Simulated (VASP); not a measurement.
## RaF2: relaxation of shape and atoms at fixed volume with PBE

RaF2:

```
Ra F
1.0
     4.31818    0.00000    0.00000
    -2.15909    3.73965    0.00000
     0.00000    0.00000    5.70374
Ra F
1 2
Direct
  0.00000 0.00000 0.00000
  0.33333 0.66667 0.17311
  0.66667 0.33333 0.82689
```

| Item | Value |
| --- | --- |
| Program | VASP 6.6.1 |
| Task | relaxation of shape and atoms at fixed volume |
| Functional | PBE |
| Potentials or basis | VASP PAW PBE potentials, release 64 (Ra_sv, F) |
| Cutoff | 600 eV |
| k mesh | 6 × 6 × 4 |
| Occupations | gaussian, width 0.05 eV |
| Spin | no spin polarisation |
| Dipole correction | no |
| Further INCAR settings | ALGO = Normal; EDIFF = 1e-06; IBRION = 2; EDIFFG = -0.01; NSW = 60; ISIF = 4 |

| Quantity | Value |
| --- | --- |
| Energy gained by relaxing | 1.9 meV/atom |
| Ionic steps | 8 |
| Pressure after relaxing | -0.2 GPa |
| Largest force after relaxing | 0.008 eV/Å |
| Band gap on the k mesh | 5.11 eV (least direct gap 5.22 eV) |

Forces on the atoms (eV/Å):
```
Ra   0.000  0.000  0.000
F    0.000  0.000  0.008
F    0.000  0.000 -0.008
```

The path:
```
step  energy change (eV)  largest force (eV/Å)  pressure (GPa)  volume (Å³)
   1              0.0000                0.0828            0.67        92.11
   2             -0.0027                0.0641            0.41        92.11
   3             -0.0055                0.0212           -0.10        92.11
   4             -0.0055                0.0158           -0.20        92.11
   5             -0.0055                0.0159           -0.17        92.11
   6             -0.0055                0.0175           -0.10        92.11
   7             -0.0056                0.0143           -0.16        92.11
   8             -0.0057                0.0080           -0.17        92.11
```

Final structure:
```yaml
crystal:
  lattice:
    - [4.35624, 0.00000, 0.00000]
    - [-2.17812, 3.77261, 0.00000]
    - [0.00000, 0.00000, 5.60449]
  atoms:
    - { symbol: Ra, position: [0.00000, 0.00000, 0.00000] }
    - { symbol: F, position: [0.33333, 0.66667, 0.17628] }
    - { symbol: F, position: [0.66667, 0.33333, 0.82372] }
```

Levels at points of the mesh, in eV from the valence-band top:
```csv
k point,band 8,band 9,band 10,band 11,band 12,band 13,band 14,band 15,band 16
"(0.00, 0.00, 0.00)",-1.26,-0.90,-0.31,-0.11,-0.11,5.11,8.88,9.47,9.47
"(0.50, 0.00, 0.00)",-0.77,-0.39,-0.34,-0.11,-0.02,6.83,7.87,8.75,9.81
"(0.00, 0.00, 0.50)",-1.25,-0.79,-0.46,-0.12,-0.12,7.21,7.34,9.26,9.26
"(0.50, 0.00, 0.50)",-0.79,-0.36,-0.26,-0.15,0.00,7.36,8.98,9.23,9.27
```

Wall time 2 min on 1 thread of AMD EPYC 7R13 Processor (Zen 3) (shared host), peak memory 0.25 GiB.

Caveat: spin-orbit coupling is left out, which moves the levels of the heavy elements. A k mesh can miss the band edges.
